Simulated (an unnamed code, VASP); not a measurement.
**One calculation of SnSe2, two programs**

File INCAR:

```
SYSTEM = SnSe2
ALGO = Normal
DIPOL = 0.5 0.5 0.299
EDIFF = 1E-6
ENCUT = 520
GGA = PE
IDIPOL = 3
ISIF = 2
ISMEAR = -1
LASPH = .True.
LCHARG = .False.
LDIPOL = .True.
LREAL = .False.
LWAVE = .False.
NBANDS = 20
NELM = 100
PREC = Accurate
SIGMA = 0.02
```

The input KPOINTS:

```
k-points
0
Gamma
  12 12 1
  0 0 0
```

File POSCAR:

```
SnSe2
1.0
    3.7968413870      0.0000000000      0.0000000000
   -1.8984206935      3.2881610953      0.0000000000
    0.0000000000      0.0000000000     30.0650267632
Sn Se
1 2
Direct
    0.0000000000      0.0000000000      0.2993511388
    0.3333333333      0.6666666667      0.3521109358
    0.6666666667      0.3333333333      0.2465913418
```

Input for the unnamed code:

```yaml
crystal:
  lattice:
    - [3.796841387, 0.0, 0.0]
    - [-1.8984206935, 3.2881610953, 0.0]
    - [0.0, 0.0, 30.0650267632]
  atoms:
    - { symbol: Sn, position: [0.0, 0.0, 0.2993511388] }
    - { symbol: Se, position: [0.3333333333, 0.6666666667, 0.3521109358] }
    - { symbol: Se, position: [0.6666666667, 0.3333333333, 0.2465913418] }
  periodic: [true, true, false]
kpoints:
  mp_grid: { grid: [12, 12, 1] }
  band_path:
    path:
      - [0.0, 0.0, 0.0]
      - [0.5, 0.0, 0.0]
      - [0.3333333333, 0.3333333333, 0.0]
      - [0.0, 0.122396, 0.0]
      - [0.0, 0.5, 0.0]
    npoints: 1
hamiltonian:
  xc: pbe
scf:
  occupations: { method: fermi_dirac, width: 0.02 }
  n_extra_bands: 4
output:
  forces: true
  stress: true
  eigenvalues: true
  write_density: true
  write_potential: true
  elf: true
  volumetric_format: npy
```

Change from the starting cell: hydrostatic strain -1.0%.

Alike in both runs: task single point; functional PBE; k mesh 12 × 12 × 1; occupations fermi-dirac, width 0.02 eV; no spin polarisation.

|  | VASP | unnamed code |
| --- | --- | --- |
| version | VASP 6.6.1 | unnamed code |
| potentials or method | VASP PAW PBE potentials, release 64 (Sn_d, Se) | plane waves, PAW |
| plane-wave cutoff (eV) | 520 | 420 |
| valence electrons in the cell | 26 | 46 |

VASP gave:

* gap on the k mesh at the Fermi level (eV): 0.81
* rms of the force components (eV/Å): 0.155

**Question.** Which values does the unnamed code return?

**Answer.** gap on the k mesh at the Fermi level (eV): 0.81; rms of the force components (eV/Å): 0.148.

Atom by atom the forces differ by 0.007 eV/Å (rms over components). VASP's potentials hold 26 valence electrons a cell and the unnamed code's 46, so a difference there can come from the potentials and not from the codes. The unnamed code's warnings: xc potential rough in thin density.

How long it took:

- unnamed code: 5.7 s of wall time on 2 threads of an AMD EPYC 7R13 (Zen 3), started by `dft run input.yaml --threads 2 --pin off --max-ram 20275MiB --backend cpu --events-out ev --progress --plain --runs-dir out`.

Each time is that of a single run on a host shared with other jobs, which can slow it. A run may also have computed things that aren't shown. The unnamed code was a development build. These times show the scale of the cost.
